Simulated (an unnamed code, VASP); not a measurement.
**Two plane-wave programs on Si**

The input INCAR:

```
ALGO = Normal
EDIFF = 1E-6
ENCUT = 520
ISIF = 2
ISMEAR = 0
LASPH = True
LCHARG = False
LREAL = False
LWAVE = False
NBANDS = 16
NELM = 60
PREC = Accurate
SIGMA = 0.03
```

The input KPOINTS:

```
k-points
0
Gamma
  12 12 6
```

POSCAR

```
Si
1.0
    3.6607427577      0.0000000000      0.0000000000
   -1.8303713789      3.1702962248      0.0000000000
    0.0000000000      0.0000000000      6.7822581071
Si
4
Direct
    0.3333333333      0.6666666667      0.0678065120
    0.6666666667      0.3333333333      0.5678065120
    0.3333333333      0.6666666667      0.4321934880
    0.6666666667      0.3333333333      0.9321934880
```

Input for the unnamed code:

```yaml
crystal:
  lattice:
    - [3.6607427577, 0.0, 0.0]
    - [-1.8303713789, 3.1702962248, 0.0]
    - [0.0, 0.0, 6.7822581071]
  atoms:
    - { symbol: Si, position: [0.3333333333, 0.6666666667, 0.067806512] }
    - { symbol: Si, position: [0.6666666667, 0.3333333333, 0.567806512] }
    - { symbol: Si, position: [0.3333333333, 0.6666666667, 0.432193488] }
    - { symbol: Si, position: [0.6666666667, 0.3333333333, 0.932193488] }
basis:
  ecutwfc: 420
kpoints:
  mp_grid: { grid: [12, 12, 6] }
hamiltonian:
  xc: lda
  pseudopotentials: { kind: paw, paw: { folder: soft_1 } }
scf:
  occupations: { method: gaussian, width: 0.03 }
output:
  forces: true
  stress: true
  eigenvalues: true
```

Alike in both runs: task single point; functional LDA; k mesh 12 × 12 × 6; occupations gaussian, width 0.03 eV; no spin polarisation.

```csv
,VASP,unnamed code
version,VASP 6.6.1,unnamed code
potentials or method,"VASP PAW LDA potentials, release 64 (Si), cutoff 520 eV","scalar-relativistic, plane waves, PAW"
valence electrons in the cell,16,16
```

```csv
,VASP,unnamed code,unnamed code less VASP
gap on the k mesh at the Fermi level (eV),none,none,-
pressure (GPa),0.3,0.2,-0.09
"traceless stress, the component that is largest in VASP (GPa)",-13.33,-13.28,+0.053
rms of the force components (eV/Å),0.108,0.107,-0.0013
```

LDA's correlation is that of Perdew and Zunger in VASP and of Perdew and Wang (1992) in the unnamed code. Atom by atom the forces differ by 0.001 eV/Å (rms over components). A gap of «none» marks a metal or a gap that the smearing closes.

Cost of the runs:

|  | unnamed code | VASP |
| --- | --- | --- |
| wall time | 3.9 s | not given |
| run on | 2 threads | 1 core |
| processor | Arm Neoverse N1 | Intel Xeon Platinum 8488C (Sapphire Rapids) |
| launch command | `dft run input.yaml --threads 2 --pin off --max-ram 4096MiB --backend cpu --events-out ev --progress --plain --runs-dir out` | `mpirun -np 1 vasp_std > vasp.out` |

Each run was timed once on a host shared with other jobs, which can slow it. A time includes anything else that the run computed. The unnamed code was a development build. These times show the scale of the cost.
